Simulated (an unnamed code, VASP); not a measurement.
## Ti3Ag in VASP and in the unnamed code

```
Ti Ag
1.0
     4.21473    0.00000    0.00000
     0.00000    4.21473    0.00000
     0.00000    0.00000    3.97616
Ti Ag
3 1
Direct
  0.00000 0.50000 0.50000
  0.50000 0.00000 0.50000
  0.50000 0.50000 0.00000
  0.00000 0.00000 0.00000
```

Change from the starting cell: volume scaled by 1.02.

Alike in both runs: task single point; functional LDA; k mesh 9 × 9 × 9; occupations fermi-dirac, width 0.08 eV; no spin polarisation.

|  | VASP | unnamed code |
| --- | --- | --- |
| version | VASP 6.6.1 | unnamed code |
| potentials or method | VASP PAW LDA potentials, release 64 (Ti_sv, Ag), cutoff 520 eV | all-electron LAPW, scalar-relativistic |

```csv
,VASP,unnamed code,unnamed code less VASP
pressure (GPa),-11.5,-11.6,-0.11
"traceless stress, the component that is largest in VASP (GPa)",1.40,1.41,+0.006
```

LDA's correlation is that of Perdew and Zunger in VASP and of Perdew and Wang (1992) in the unnamed code. The unnamed code ran all-electron here, and VASP with PAW potentials.

Time and hardware:

- unnamed code: 87 s of wall time on 1 thread of an Arm Neoverse V1, started by `dft run input.yaml --threads 1 --pin off --max-ram 4096MiB --backend cpu --events-out ev --progress --plain --runs-dir out`.

Each run was timed once on a host shared with other jobs, which can slow it. A time includes anything else that the run computed. The unnamed code was a development build. These times show the scale of the cost.
